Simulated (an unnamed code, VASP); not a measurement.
**One calculation of ScAlN2, two programs**

```
Sc Al N
1.0
     1.54825    0.89388    5.01179
    -1.54825    0.89388    5.01179
     0.00000   -1.78776    5.01179
Sc Al N
1 1 2
Direct
  0.00000 0.00000 0.00000
  0.50000 0.50000 0.50000
  0.24331 0.24331 0.24331
  0.75669 0.75669 0.75669
```

Alike in both runs: task single point; functional r2SCAN; k mesh 8 × 8 × 8; no spin polarisation.

```csv
,VASP,unnamed code
version,VASP 6.6.1,unnamed code
potentials or method,"VASP PAW PBE potentials, release 64 (Sc_sv, Al, N_h)","plane waves, PAW"
plane-wave cutoff (eV),1460,500
occupations,"gaussian, width 0.01 eV",fixed
valence electrons in the cell,24,24
```

|  | VASP | unnamed code | unnamed code less VASP |
| --- | --- | --- | --- |
| gap on the k mesh at the Fermi level (eV) | 1.26 | 1.25 | -0.003 |
| pressure (GPa) | -11.7 | -12.4 | -0.64 |
| traceless stress, the component that is largest in VASP (GPa) | 0.06 | -0.05 | -0.110 |
| rms of the force components (eV/Å) | 0.000 | 0.042 | +0.0421 |

VASP's potentials were made for PBE, not for r2SCAN. Atom by atom the forces differ by 0.042 eV/Å (rms over components).

Time and hardware:

- unnamed code: 3.8 s of wall time on 2 threads of an Arm Neoverse V1, started by `dft run input.yaml --threads 2 --pin off --max-ram 2764MiB --backend cpu --events-out ev --progress --plain --runs-dir out`.

Each run was timed once on a host shared with other jobs, which can slow it. A run may also have computed things that aren't shown. The unnamed code was a development build. These times show the scale of the cost.
